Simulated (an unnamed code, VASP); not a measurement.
**EuBi in VASP and in the unnamed code**

```xyz
2
Lattice="0.0000 3.7598 3.7598 3.7598 0.0000 3.7598 3.7598 3.7598 0.0000" Properties=species:S:1:pos:R:3 pbc="T T T"
Eu    0.0000    0.0000    0.0000
Bi    1.8799    1.8799    1.8799
```

Alike in both runs: task single point; functional PBE; k mesh 8 × 8 × 8; occupations gaussian, width 0.05 eV; collinear spin.

```csv
,VASP,unnamed code
version,VASP 6.6.1,unnamed code
potentials or method,"VASP PAW PBE potentials, release 64 (Eu, Bi_d)","scalar-relativistic, plane waves, PAW"
plane-wave cutoff (eV),520,420
valence electrons in the cell,32,32
```

```tsv
	VASP	unnamed code	unnamed code less VASP
gap on the k mesh at the Fermi level (eV)	none	none	-
pressure (GPa)	-0.8	-0.7	+0.13
net moment per atom (μB)	3.00	3.00	0.000
size of the moment on the site where the two differ most (μB)	6.44	6.64	+0.194
```

Site moments also hang on the region over which each program counts them. A gap of «none» marks a metal or a gap that the smearing closes. The functional is the same, so the differences come from potentials, cutoffs and numerics. The unnamed code's warnings: given moment on shells.

Spin-orbit coupling is off throughout.

Run times:

|  | VASP | unnamed code |
| --- | --- | --- |
| wall time | not given | 10 s |
| run on | 1 core | 2 threads |
| processor | Intel Xeon 6975P-C (Granite Rapids) | AMD EPYC 7R43 (Zen 3) |
| launch command | `mpirun -np 1 vasp_std > vasp.out` | `dft run input.yaml --threads 2 --pin off --max-ram 2662MiB --backend cpu --events-out ev --progress --plain --runs-dir out` |

Each time is that of a single run on a host shared with other jobs, which can slow it. A run may also have computed things that aren't shown. The unnamed code was a development build.
